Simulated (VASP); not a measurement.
CdSe: single point with LDA

The system is CdSe.

```
Cd Se
1.0
     0.00000    3.00390    3.00390
     3.00390    0.00000    3.00390
     3.00390    3.00390    0.00000
Cd Se
1 1
Cartesian
  0.0000 0.0000 0.0000
  1.5020 1.5020 1.5020
```

```json
{
  "Program": "VASP 6.6.1",
  "Task": "single point",
  "Functional": "LDA",
  "Potentials or basis": "VASP PAW LDA potentials, release 64 (Cd, Se)",
  "Cutoff": "500 eV",
  "k mesh": "10 × 10 × 10",
  "Occupations": "gaussian, width 0.02 eV",
  "Spin": "no spin polarisation"
}
```

* Pressure: 0.5 GPa
* Band gap on the k mesh: 0.44 eV

Levels at points of the mesh, in eV from the valence-band top:
```csv
k point,band 6,band 7,band 8,band 9,band 10,band 11,band 12,band 13
"(0.00, 0.00, 0.00)",-7.67,0.00,0.00,0.00,0.44,5.80,5.80,5.80
"(0.50, 0.00, 0.00)",-7.35,-4.70,-0.82,-0.82,2.24,6.32,6.32,7.30
"(0.50, 0.50, 0.00)",-7.28,-4.33,-2.02,-2.02,2.87,3.64,9.06,10.25
```

It took 23 s on 1 thread of Intel Xeon 8481C, on a shared host, peak memory 0.18 GiB.

Caveat: semilocal functionals underestimate gaps, and a narrow one can read as zero.
